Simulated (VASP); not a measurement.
Wanted: the native input for a VASP 6.6.1 run.

```yaml
Task: single point
Functional: PBEsol
Potentials_or_basis: VASP PAW PBE potentials, release 64 (Os)
Cutoff: 600 eV
k_mesh: 15 × 15 × 9
Occupations: fermi-dirac, width 0.05 eV
Spin: no spin polarisation
Dipole_correction: no
Further_INCAR_settings: ALGO = Normal; EDIFF = 1e-06; NBANDS = 15
```

The structure of Os lies in POSCAR:

```
Os
1.0
    2.7340999755      0.0000000000      0.0000000000
   -1.3670499878      2.3678000353      0.0000000000
    0.0000000000      0.0000000000      4.4492910000
Os
2
Direct
    0.3333333333      0.6666666667      0.2500000000
    0.6666666667      0.3333333333      0.7500000000
```

This cell differs from its parent crystal: zz strain of +3 %.

The input as run:

INCAR

```
ALGO     = Normal         # electronic algorithm
EDIFF    = 1E-6           # SCF threshold, eV
ENCUT    = 600            # plane-wave cutoff, eV
GGA      = PS             # functional
GGA_COMPAT= F            
ISIF     = 2              # what is computed and relaxed
ISMEAR   = -1             # smearing method
LASPH    = T              # aspherical terms in the spheres
LCHARG   = F              # write CHGCAR
LREAL    = F              # projectors in reciprocal space
LWAVE    = F              # write WAVECAR
NBANDS   = 15             # bands
NELM     = 120            # most SCF steps
PREC     = Accurate       # precision mode
SIGMA    = 0.05           # smearing width, eV
```

KPOINTS

```
k-points
0
Gamma
  15 15 9
```

Potentials or basis: VASP PAW PBE potentials, release 64 (Os).

The run is started by

```sh
$ cat potpaw_PBE.64/Os/POTCAR > POTCAR
$ mpirun -np 1 vasp_std > vasp.out
```

Results of the run:

| Quantity | Value |
| --- | --- |
| Pressure | -14.2 GPa |
| Band gap on the k mesh | zero (bands 8 and 9 overlap by 3.85 eV) |

Caveat: the cell differs from its parent crystal (zz strain of +3 %); the stress differs along the axes, from -25 to -9 GPa; the PAW data sets were made with another functional, which shifts forces and pressure a little; spin-orbit coupling is left out, which moves the levels of the heavy elements.

It took 34 s on 1 thread of Intel Xeon 8481C, with other jobs on the host, peak memory 0.2 GiB.
